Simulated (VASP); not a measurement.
Here is a VASP 6.6.1 calculation.

Contents of INCAR:

```
SYSTEM = Fe2O3
PREC = Accurate
ENCUT = 600
EDIFF = 1E-6
ISMEAR = -1
SIGMA = 0.05
LREAL = .False.
LASPH = .True.
NELM = 120
ALGO = Normal
ISIF = 2
LWAVE = .False.
LCHARG = .False.
GGA = PS
NBANDS = 45
GGA_COMPAT = .False.
```

File KPOINTS:

```
regular mesh
0
Gamma
  4 4 4
  0 0 0
```

Contents of POSCAR:

```
Fe2O3
1.0
    2.5039503000      1.4456563800      4.5489000000
   -2.5039503000      1.4456563800      4.5489000000
    0.0000000000     -2.8913127600      4.5489000000
Fe O
4 6
Direct
    0.8551000000      0.8551000000      0.8551000000
    0.6449000000      0.6449000000      0.6449000000
    0.1449000000      0.1449000000      0.1449000000
    0.3551000000      0.3551000000      0.3551000000
    0.0540000000      0.4460000000      0.7500000000
    0.7500000000      0.0540000000      0.4460000000
    0.4460000000      0.7500000000      0.0540000000
    0.9460000000      0.5540000000      0.2500000000
    0.2500000000      0.9460000000      0.5540000000
    0.5540000000      0.2500000000      0.9460000000
```

Potentials or basis: VASP PAW PBE potentials, release 64 (Fe, O).

Command:

```sh
$ cat potpaw_PBE.64/Fe/POTCAR potpaw_PBE.64/O/POTCAR > POTCAR
$ mpirun -np 1 vasp_std > vasp.out
```

Question: What does it give for the largest force?

Answer: 0.613 eV/Å.

Question: What does it give for the pressure?

Answer: -32.4 GPa.

Question: Estimate the band gap on the k mesh.

Answer: Zero (bands 34 and 35 overlap by 0.40 eV).

Forces in eV/Å, atoms in the order of the input:
```
Fe   0.000  0.000 -0.613
Fe   0.000  0.000  0.613
Fe   0.000  0.000  0.613
Fe   0.000  0.000 -0.613
O    0.265  0.000  0.000
O   -0.133  0.230  0.000
O   -0.133 -0.230  0.000
O   -0.265  0.000  0.000
O    0.133 -0.230  0.000
O    0.133  0.230  0.000
```

Caveat: the k points lie up to 0.38 Å⁻¹ apart; the PAW data sets were made with another functional, which shifts forces and pressure a little; the run has no spin polarisation; semilocal functionals often make such compounds metallic where correlation or magnetic order opens a gap, which also shifts bond lengths. Spin polarisation is off, so any magnetic state and its effect on volume and gap are missing.

Run time: the PBEsol single point behind this (10 atoms in its input) took 2.6 min of wall time on one MPI rank of Intel Xeon 8481C. The host was shared with other jobs.
